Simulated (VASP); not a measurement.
# Ta3N4 in VASP: notebook

Runs on Ta3N4. Level: PBE. Tasks: single point.

All numbers are computed with VASP 6.6.1; they aren't measurements. Logs are shortened: lines on timing, memory, paths and dates and some standing lists are left out, and cuts for length are marked.

**1. The cell of the first run**

Symmetry: P-43m, No. 215, cubic system. The conventional cell has a = 4.611 Å, b = 4.611 Å, c = 4.611 Å, α = 90.00°, β = 90.00°, γ = 90.00°. Ta (site symmetry -42m) has 4 N at 2.08 Å within 2.7 Å. Within 2.7 Å of N (site symmetry 3m) lie 3 Ta at 2.08 Å.

**2. Single point, PBE**

The input, INCAR:

```
PREC = Accurate
ENCUT = 520
EDIFF = 1E-6
ISMEAR = 0
SIGMA = 0.1
LREAL = F
LASPH = T
NELM = 60
ALGO = Normal
ISIF = 2
LWAVE = F
LCHARG = F
GGA = PE
NBANDS = 36
```

The input, KPOINTS:

```
regular mesh
0
Gamma
  4 4 4
```

The input, POSCAR:

```
Ta3N4
1.0
    4.6114360600      0.0000000000      0.0000000000
    0.0000000000      4.6114360600      0.0000000000
    0.0000000000      0.0000000000      4.6114360600
Ta N
3 4
Direct
    0.0000000000      0.0000000000      0.5000000000
    0.5000000000      0.0000000000      0.0000000000
    0.0000000000      0.5000000000      0.0000000000
    0.7237776700      0.2762223300      0.2762223300
    0.2762223300      0.7237776700      0.2762223300
    0.2762223300      0.2762223300      0.7237776700
    0.7237776700      0.7237776700      0.7237776700
```

Potentials or basis: VASP PAW PBE potentials, release 64 (Ta_pv, N).

Started as:

```bash
cat potpaw_PBE.64/Ta_pv/POTCAR potpaw_PBE.64/N/POTCAR > POTCAR
mpirun -np 1 vasp_std > vasp.out
```

OUTCAR:

```text
PREC = Accurate
   ENCUT = 520
   EDIFF = 1E-6
   ISMEAR = 0
   LREAL = F
   LASPH = T
   NELM = 60
   ISIF = 2
   GGA = PE

 ion  position               nearest neighbor table
   1  0.000  0.000  0.500-   4 2.08   5 2.08   6 2.08   7 2.08   2 3.26   3 3.26   2 3.26   3 3.26
                             3 3.26   3 3.26   2 3.26   2 3.26
   2  0.500  0.000  0.000-   4 2.08   5 2.08   6 2.08   7 2.08   1 3.26   3 3.26   1 3.26   3 3.26
                             1 3.26   3 3.26   1 3.26   3 3.26
   3  0.000  0.500  0.000-   4 2.08   5 2.08   6 2.08   7 2.08   1 3.26   2 3.26   1 3.26   1 3.26
                             2 3.26   1 3.26   2 3.26   2 3.26
   4  0.724  0.276  0.276-   1 2.08   2 2.08   3 2.08
   5  0.276  0.724  0.276-   1 2.08   2 2.08   3 2.08
   6  0.276  0.276  0.724-   1 2.08   2 2.08   3 2.08
   7  0.724  0.724  0.724-   1 2.08   2 2.08   3 2.08

  LATTYP: Found a simple cubic cell.
 ALAT       =     4.6114360600

  Lattice vectors:

 A1 = (   4.6114360600,   0.0000000000,   0.0000000000)
 A2 = (   0.0000000000,   4.6114360600,   0.0000000000)
 A3 = (   0.0000000000,   0.0000000000,   4.6114360600)

Analysis of symmetry for initial positions (statically):
=====================================================================
 Subroutine PRICEL returns:
 Original cell was already a primitive cell.

 Routine SETGRP: Setting up the symmetry group for a
 simple cubic supercell.

 Subroutine GETGRP returns: Found 24 space group operations
 (whereof 24 operations were pure point group operations)
 out of a pool of 48 trial point group operations.

The static configuration has the point symmetry T_d .

Analysis of symmetry for dynamics (positions and initial velocities):
=====================================================================
 Subroutine PRICEL returns:
 Original cell was already a primitive cell.

 Routine SETGRP: Setting up the symmetry group for a
 simple cubic supercell.

 Subroutine GETGRP returns: Found 24 space group operations
 (whereof 24 operations were pure point group operations)
 out of a pool of 48 trial point group operations.

The dynamic configuration has the point symmetry T_d .

 Subroutine INISYM returns: Found 24 space group operations
 (whereof 24 operations are pure point group operations),
 and found     1 'primitive' translations

----------------------------------------------------------------------------------------

                                     Primitive cell

  volume of cell :      98.0638

  direct lattice vectors                    reciprocal lattice vectors
     4.611436060  0.000000000  0.000000000     0.216852188  0.000000000  0.000000000
     0.000000000  4.611436060  0.000000000     0.000000000  0.216852188  0.000000000
     0.000000000  0.000000000  4.611436060     0.000000000  0.000000000  0.216852188

  length of vectors
     4.611436060  4.611436060  4.611436060     0.216852188  0.216852188  0.216852188

  position of ions in fractional coordinates (direct lattice)
     0.000000000  0.000000000  0.500000000
     0.500000000  0.000000000  0.000000000
     0.000000000  0.500000000  0.000000000
     0.723777670  0.276222330  0.276222330
     0.276222330  0.723777670  0.276222330
     0.276222330  0.276222330  0.723777670
     0.723777670  0.723777670  0.723777670

  ion indices of the primitive-cell ions
   primitive index   ion index
                 1           1
                 2           2
                 3           3
                 4           4
                 5           5
                 6           6
                 7           7

----------------------------------------------------------------------------------------

 KPOINTS: regular mesh

Automatic generation of k-mesh.
 Grid dimensions read from file:
 generate k-points for:    4    4    4

 Generating k-lattice:

  Cartesian coordinates                     Fractional coordinates (reciprocal lattice)
     0.054213047  0.000000000  0.000000000     0.250000000  0.000000000  0.000000000
     0.000000000  0.054213047  0.000000000     0.000000000  0.250000000  0.000000000
     0.000000000  0.000000000  0.054213047     0.000000000  0.000000000  0.250000000

  Length of vectors
     0.054213047  0.054213047  0.054213047

  Shift w.r.t. Gamma in fractional coordinates (k-lattice)
     0.000000000  0.000000000  0.000000000

 Subroutine IBZKPT returns following result:
 ===========================================

 Found     10 irreducible k-points:

 Following reciprocal coordinates:
            Coordinates               Weight
  0.000000  0.000000  0.000000      1.000000
  0.250000  0.000000  0.000000      6.000000
  0.500000  0.000000  0.000000      3.000000
  0.250000  0.250000  0.000000     12.000000
  0.500000  0.250000  0.000000     12.000000
  0.500000  0.500000  0.000000      3.000000
  0.250000  0.250000  0.250000      8.000000
  0.500000  0.250000  0.250000     12.000000
  0.500000  0.500000  0.250000      6.000000
  0.500000  0.500000  0.500000      1.000000
   k-points           NKPTS =     10   k-points in BZ     NKDIM =     10   number of bands    NBANDS=     36
   number of dos      NEDOS =    301   number of ions     NIONS =      7
   total plane-waves  NPLWV =  46656
   dimension x,y,z NGX =    36 NGY =   36 NGZ =   36
   dimension x,y,z NGXF=    72 NGYF=   72 NGZF=   72
   ions per type =               3   4
   NGX,Y,Z   is equivalent  to a cutoff of  12.98, 12.98, 12.98 a.u.
   NGXF,Y,Z  is equivalent  to a cutoff of  25.96, 25.96, 25.96 a.u.
 SYSTEM =  unknown system
   PREC   = accura    normal or accurate (medium, high low for compatibility)
   ISTART =      0    job   : 0-new  1-cont  2-samecut
   ICHARG =      2    charge: 1-file 2-atom 10-const
   ISPIN  =      1    spin polarized calculation?
   LNONCOLLINEAR =      F non collinear calculations
   LSORBIT =      F    spin-orbit coupling
   LASPH  =      T    aspherical Exc in radial PAW
   ENCUT  =  520.0 eV  38.22 Ry    6.18 a.u.   8.57  8.57  8.57*2*pi/ulx,y,z
   NELM   =     60;   NELMIN=  2; NELMDL= -5     # of ELM steps
   EDIFF  = 0.1E-05   stopping-criterion for ELM
   LREAL  =      F    real-space projection
   EDIFFG = 0.1E-04   stopping-criterion for IOM
   NSW    =      0    number of steps for IOM
   IBRION =     -1    ionic relax: 0-MD 1-quasi-New 2-CG
   NFREE  =      0    steps in history (QN), initial steepest desc. (CG)
   ISIF   =      2    stress and relaxation
   ISYM   =      2    0-nonsym 1-usesym 2-fastsym
   POTIM  = 0.5000    time-step for ionic-motion
   TEBEG  =    0.0;   TEEND  =   0.0 temperature during run
   PSTRESS=    0.0 pullay stress
   NELECT =      53.0000    total number of electrons
   NUPDOWN=      -1.0000    fix difference up-down
   EMIN   =  10.00;   EMAX   =-10.00  energy-range for DOS
   EFERMI =   0.00;   METHOD = LEGACY
   ISMEAR =     0;   SIGMA  =   0.10  broadening in eV -4-tet -1-fermi 0-gaus
   EFERMI_NEDOS =   21; number of points for ismear=-14 and -15
   IALGO  =     38    algorithm
   IMIX   =      4    mixing-type and parameters
     AMIX     =   0.40;   BMIX     =  1.00
     AMIX_MAG =   1.60;   BMIX_MAG =  1.00
  volume/ion in A,a.u.               =      14.01        94.54
  Fermi-wavevector in a.u.,A,eV,Ry     =   1.333513  2.519974 24.194655  1.778257
  Thomas-Fermi vector in A             =   2.462366
   LORBIT       =      0    0 simple, 1 ext, 2 COOP (PROOUT), +10 PAW based schemes
   GGA     = PE    functional components
   LHFCALC =     F    Hartree Fock is set to
   AEXX    =    0.0000 exact exchange contribution
   IVDW    =     0    specifies the selected vdW correction
   LEPSILON=     F    determine dielectric tensor
   LRPA    =     F    only Hartree local field effects (RPA)
 non-spin polarized calculation
 Gauss-broadening in eV      SIGMA  =   0.10
  energy-cutoff  :      520.00
  volume of cell :       98.06
 maximum number of plane-waves:      2680
 NGX is ok and might be reduce to    36
   NGX = 17   NGY = 17   NGZ = 17

 number of electron      53.0000009 magnetization

 Free energy of the ion-electron system (eV)
  ---------------------------------------------------
  ext. energy  EPLUGINS =         0.00000000
  ---------------------------------------------------
  free energy    TOTEN  =       -72.01417622 eV

  energy without entropy =      -72.00659943  energy(sigma->0) =      -72.01038783

 E-fermi :   4.8545     XC(G=0): -11.3270

 val. band max:        4.8349416065   @ k =   0.0000   0.0000   0.0000
 cond. band min:       4.8676908042   @ k =   0.0000   0.0000   0.0000
 fundamental gap:      0.0327491978
 Fermi energy:         4.8544676548

 k-point     1 :       0.0000    0.0000    0.0000
  band No.  band energies     occupation
      1     -30.8204      2.00000
      2     -30.8204      2.00000
      3     -30.8204      2.00000
      4     -30.5731      2.00000
      5     -30.5731      2.00000
      6     -30.5731      2.00000
[... 28 lines left out ...]
     35       8.1712      0.00000
     36       8.9085      0.00000

 k-point     2 :       0.2500    0.0000    0.0000
  band No.  band energies     occupation
      1     -30.7934      2.00000
      2     -30.7934      2.00000
      3     -30.7716      2.00000
      4     -30.5840      2.00000
      5     -30.5840      2.00000
      6     -30.5750      2.00000
[... 28 lines left out ...]
     35       8.8490      0.00000
     36       9.4640      0.00000

 k-point     3 :       0.5000    0.0000    0.0000
  band No.  band energies     occupation
      1     -30.7583      2.00000
      2     -30.7583      2.00000
      3     -30.6587      2.00000
      4     -30.6371      2.00000
      5     -30.6044      2.00000
      6     -30.6044      2.00000
[... 28 lines left out ...]
     35       9.1133      0.00000
     36       9.6968      0.00000
[... 196 lines left out ...]
 k-point     9 :       0.5000    0.5000    0.2500
  band No.  band energies     occupation
      1     -30.8732      2.00000
      2     -30.7686      2.00000
      3     -30.7249      2.00000
      4     -30.7249      2.00000
      5     -30.5402      2.00000
      6     -30.5052      2.00000
[... 28 lines left out ...]
     35       7.8833      0.00000
     36       8.8909      0.00000

 k-point    10 :       0.5000    0.5000    0.5000
  band No.  band energies     occupation
      1     -30.9262      2.00000
      2     -30.7678      2.00000
      3     -30.7678      2.00000
      4     -30.7678      2.00000
      5     -30.4854      2.00000
      6     -30.4854      2.00000
[... 28 lines left out ...]
     35       7.6004      0.00000
     36       9.2209      0.00000

------------------------ aborting loop because EDIFF is reached ----------------------------------------

  FORCE on cell =-STRESS in cart. coord.  units (eV):
  Direction    XX          YY          ZZ          XY          YZ          ZX
  --------------------------------------------------------------------------------------
  -------------------------------------------------------------------------------------
  Total       -6.4610611     -6.4610611     -6.4610611     -0.0000000      0.0000000      0.0000000
  in kB     -105.5615746   -105.5615746   -105.5615746     -0.0000000      0.0000000      0.0000000
  external PRESSURE =    -105.5615746 kB  Pullay stress =       0.0000000 kB

 VOLUME and BASIS-vectors are now :
 -----------------------------------------------------------------------------
  energy-cutoff  :      520.00
  volume of cell :       98.06
      direct lattice vectors                 reciprocal lattice vectors
     4.611436060  0.000000000  0.000000000     0.216852188  0.000000000  0.000000000
     0.000000000  4.611436060  0.000000000     0.000000000  0.216852188  0.000000000
     0.000000000  0.000000000  4.611436060     0.000000000  0.000000000  0.216852188

 POSITION                                       TOTAL-FORCE (eV/Angst)
 -----------------------------------------------------------------------------------
      0.00000      0.00000      2.30572        -0.000000      0.000000      0.000000
      2.30572      0.00000      0.00000        -0.000000      0.000000     -0.000000
      0.00000      2.30572      0.00000        -0.000000      0.000000     -0.000000
      3.33765      1.27378      1.27378         1.414813     -1.414813     -1.414813
      1.27378      3.33765      1.27378        -1.414813      1.414813     -1.414813
      1.27378      1.27378      3.33765        -1.414813     -1.414813      1.414813
      3.33765      3.33765      3.33765         1.414813      1.414813      1.414813
 -----------------------------------------------------------------------------------
    total drift:                                0.000000      0.000000      0.000000

  FREE ENERGIE OF THE ION-ELECTRON SYSTEM (eV)
  ---------------------------------------------------
  free  energy   TOTEN  =       -72.0141762228 eV

  energy  without entropy=      -72.0065994300  energy(sigma->0) =      -72.01038783
```

Wall time 20 s (1 thread of Intel Xeon Platinum 8488C (Sapphire Rapids), shared host); peak memory 0.2 GiB.

Results:

```
Free energy   : -72.0142 eV
Pressure      : -10.6 GPa
Largest force : 2.451 eV/Å
```

Forces in eV/Å, atoms in the order of the input:
```
Ta   0.000  0.000  0.000
Ta   0.000  0.000  0.000
Ta   0.000  0.000  0.000
N    1.415 -1.415 -1.415
N   -1.415  1.415 -1.415
N   -1.415 -1.415  1.415
N    1.415  1.415  1.415
```

Caveat: spin-orbit coupling is left out, which moves the levels of the heavy elements; forces of over 1 eV/Å act on the atoms, so gaps and moduli don't describe the material at rest.

**3. Single point, PBE**

This run uses another cell than the first one, of 14.71 Å³/atom, 1.050 times its volume.

The input, INCAR:

```
  PREC = Accurate
  ENCUT = 520
  EDIFF = 1E-7
  ISMEAR = 0
  SIGMA = 0.2
  LREAL = F
  LASPH = T
  NELM = 60
  ALGO = Normal
  ISIF = 2
  LWAVE = F
  LCHARG = F
  GGA = PE
  NBANDS = 36
```

The input, KPOINTS:

```
Automatic mesh
0
Gamma
  6 6 6
```

The input, POSCAR:

```
Ta3N4
1.0
    4.6871474844      0.0000000000      0.0000000000
    0.0000000000      4.6871474844      0.0000000000
    0.0000000000      0.0000000000      4.6871474844
Ta N
3 4
Direct
    0.0000000000      1.0000000000      0.5000000000
    0.5000000000      1.0000000000      0.0000000000
    0.0000000000      0.5000000000      0.0000000000
    0.7576123593      0.2423876407      0.2423876407
    0.2423876407      0.7576123593      0.2423876407
    0.2423876407      0.2423876407      0.7576123593
    0.7576123593      0.7576123593      0.7576123593
```

Potentials or basis: VASP PAW PBE potentials, release 64 (Ta_pv, N).

Started as:

```bash
cat potpaw_PBE.64/Ta_pv/POTCAR potpaw_PBE.64/N/POTCAR > POTCAR
mpirun -np 1 vasp_std > vasp.out
```

Wall time 40 s (1 thread of Intel Xeon Platinum 8488C (Sapphire Rapids), shared host); peak memory 0.23 GiB.

Results (log left out):

```
Free energy   : -73.2705 eV
Pressure      : 0.6 GPa
Largest force : 0.014 eV/Å
```

Forces on the atoms (eV/Å):
```
Ta   0.000  0.000  0.000
Ta   0.000  0.000  0.000
Ta   0.000  0.000  0.000
N   -0.008  0.008  0.008
N    0.008 -0.008  0.008
N    0.008  0.008 -0.008
N   -0.008 -0.008 -0.008
```

Levels at points of the mesh, in eV from the Fermi level:
```csv
k point,band 23,band 24,band 25,band 26,band 27,band 28,band 29,band 30
"(0.00, 0.00, 0.00)",-2.66,-2.66,-2.66,-0.67,-0.67,-0.67,0.84,1.53
"(0.50, 0.00, 0.00)",-4.47,-2.84,-2.84,-0.53,-0.18,-0.18,0.53,0.70
"(0.50, 0.50, 0.00)",-4.52,-3.75,-3.75,0.34,0.68,0.68,1.22,1.82
"(0.50, 0.50, 0.50)",-3.88,-3.88,-3.88,1.35,1.35,1.35,1.74,1.74
```

Caveat: spin-orbit coupling is left out, which moves the levels of the heavy elements.

(Continued in part 2 of 2.)
